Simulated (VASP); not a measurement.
Here is a VASP 6.6.1 calculation.

INCAR

```
SYSTEM = Ag
PREC = Accurate ; ENCUT = 520
EDIFF = 1E-6 ; ISMEAR = 0
SIGMA = 0.1 ; LREAL = .False.
LASPH = .True. ; NELM = 60
ALGO = Fast ; ISIF = 2
LWAVE = .False. ; LCHARG = .False.
GGA = PE ; NBANDS = 24
```

The input KPOINTS:

```
Automatic mesh
0
Gamma
  18 18 18
  0 0 0
```

POSCAR

```
Ag
1.0
    1.4965719760      0.8640462332      7.3242054560
   -1.4965719760      0.8640462332      7.3242054560
    0.0000000000     -1.7280924665      7.3242054560
Ag
3
Direct
    0.0000000000      0.0000000000      0.0000000000
    0.7777073670      0.7777073670      0.7777073670
    0.2222926330      0.2222926330      0.2222926330
```

Potentials or basis: VASP PAW PBE potentials, release 64 (Ag).

Run with:

```console
$ cat potpaw_PBE.64/Ag/POTCAR > POTCAR
$ mpirun -np 1 vasp_std > vasp.out
```

Question: Estimate the band gap on the k mesh.

Answer: Zero (an odd number of electrons rules out a gap without spin polarisation).

Question: Estimate the pressure.

Answer: -4.5 GPa.

Caveat: the cell stands under tension.

Cost: the PBE single point behind this (3 atoms in its input) needed 50 min on one MPI rank of Intel Xeon Platinum 8259CL (Skylake/Cascade Lake). The host was shared with other jobs, which can slow a run.
